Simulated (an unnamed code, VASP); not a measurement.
PdPtSe2: VASP beside the unnamed code

```
Pd Pt Se
1.0
     3.44181    0.00000    0.00000
    -1.72090    2.98069    0.00000
     0.00000    0.00000    7.16421
Pd Pt Se
1 1 2
Direct
  0.33333 0.66667 0.00000
  0.66667 0.33333 0.50000
  0.00000 0.00000 0.25691
  0.00000 0.00000 0.74309
```

Change from the starting cell: species swapped into the BiPt2Pb type (P-6m2, No. 187).

Alike in both runs: functional PBE; k mesh 4 × 4 × 3; occupations gaussian, width 0.15 eV; no spin polarisation.

The unnamed code relaxed the structure, and its values are those at the end. VASP's run is a single point on that final structure, the one shown.

|  | VASP | unnamed code |
| --- | --- | --- |
| version | VASP 6.6.1 | unnamed code |
| potentials or method | VASP PAW PBE potentials, release 64 (Pd, Pt, Se) | scalar-relativistic, plane waves, PAW |
| plane-wave cutoff (eV) | 500 | 420 |
| valence electrons in the cell | 32 | 68 |

|  | VASP | unnamed code | unnamed code less VASP |
| --- | --- | --- | --- |
| gap on the k mesh at the Fermi level (eV) | none | none | - |
| pressure (GPa) | 0.0 | 0.0 | +0.01 |
| rms of the force components (eV/Å) | 0.014 | 0.013 | -0.0012 |

A gap of «none» marks a metal or a gap that the smearing closes. The functional is the same, so the differences come from potentials, cutoffs and numerics. VASP's potentials hold 32 valence electrons a cell and the unnamed code's 68, so a difference there can come from the potentials and not from the codes.

The k mesh is coarse, so the values compare programs but aren't converged. Spin-orbit coupling is off throughout.

Time and hardware:

- unnamed code: 17 s of wall time on 1 thread of an AMD EPYC 9R45 (Zen 5), started by `dft run input.yaml --threads 1 --pin off --max-ram 2560MiB --backend cpu --events-out ev --progress --plain --runs-dir out`.

Each time is that of a single run on a host shared with other jobs, which can slow it. The unnamed code's time covers its whole relaxation, of 13 steps. The unnamed code was a development build.
